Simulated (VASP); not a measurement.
Runs of VASP 6.6.1 on BaCaS2. The structure is trigonal, space group R-3m (No. 166). The conventional cell has a = 4.275 Å, b = 4.275 Å, c = 21.125 Å, α = 90.00°, β = 90.00°, γ = 120.00°. Ca (site symmetry -3m) has 6 S at 2.92 Å within 3.9 Å. Ba (site symmetry -3m) has 6 S at 3.15 Å within 4.1 Å. Within 4.0 Å of S (site symmetry 3m) lie 3 Ca at 2.92 Å and 3 Ba at 3.15 Å and 3 S at 3.99 Å. 

| level | potentials or basis | k mesh | cutoff (eV) | gap on the mesh (eV) | pressure (GPa) | largest force (eV/Å) |
| --- | --- | --- | --- | --- | --- | --- |
| PBE | VASP PAW PBE potentials, release 64 (Ca_sv, Ba_sv, S) | 4 × 4 × 4 | 500 | 2.05 | 0.7 | 0.03 |
| LDA | VASP PAW LDA potentials, release 64 (Ca_sv, Ba_sv, S) | 4 × 4 × 4 | 500 | 1.84 | (b) | 0.03 |
| r2SCAN | VASP PAW PBE potentials, release 64 (Ca_sv, Ba_sv, S) | 4 × 4 × 4 | 550 | 2.43 | 0.5 | 0.06 |
| PBE | VASP PAW PBE potentials, release 64 (Ca_sv, Ba_sv, S) | 6 × 6 × 6 | 500 | 2.05 | 0.7 | 0.03 |
| PBEsol | VASP PAW PBE potentials, release 64 (Ca_sv, Ba_sv, S) | 4 × 4 × 4 | 500 | (a) | -1.4 | 0.01 |

Alike in all rows: task single point; no spin polarisation; cell as given; smearing gaussian 0.01 eV.

Fill in the values left out.

(a) 1.92; (b) -3.0.

Caveats: some runs use coarse meshes; spin-orbit coupling is left out, which moves the levels of the heavy elements; the PAW data sets were made with another functional, which shifts forces and pressure a little (at least some runs).

A k mesh can miss the band edges, and the runs leave out spin-orbit coupling on Ba.

Wall-clock times with 4 atoms in the input: LDA single point, 86 s; PBEsol single point, 1.8 min; PBE single point (2 runs), 2 to 4.3 min each; r2SCAN single point, 8.1 min. They ran on one MPI rank of Intel Xeon 8259CL. Launch command: `mpirun -np 1 vasp_std > vasp.out`. Each time covers all that its run computed. The hosts were shared with other jobs, which can slow a run.
